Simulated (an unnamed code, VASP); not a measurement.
## Ir: VASP beside the unnamed code

```
Ir
1.0
    -1.92487   -3.84974   -1.92487
    -1.92487    0.00000   -1.92487
     1.92487    0.00000   -1.92487
Ir
2
Direct
  0.00000 0.00000 0.00000
  0.50000 0.00000 0.50000
```

Alike in both runs: task single point; functional PBE; k mesh 9 × 9 × 9; occupations fermi-dirac, width 0.1375 eV; non-collinear spin, spin-orbit coupling.

|  | VASP | unnamed code |
| --- | --- | --- |
| version | VASP 6.6.1 | unnamed code |
| potentials or method | VASP PAW PBE potentials, release 64 (Ir_sv_GW) | PAW plane waves |
| plane-wave cutoff (eV) | 560 | 420 |
| valence electrons in the cell | 34 | 34 |

The unnamed code gave:

```
pressure (GPa)           : 6.9
net moment per atom (μB) : 0.00
```

Question: Which values does VASP return?

Answer: Pressure (GPa): 6.2; net moment per atom (μB): 0.00.

The functional is the same, so the differences come from potentials, cutoffs and numerics. The unnamed code's warnings: seeded moment not kept, stress scf threshold loose.
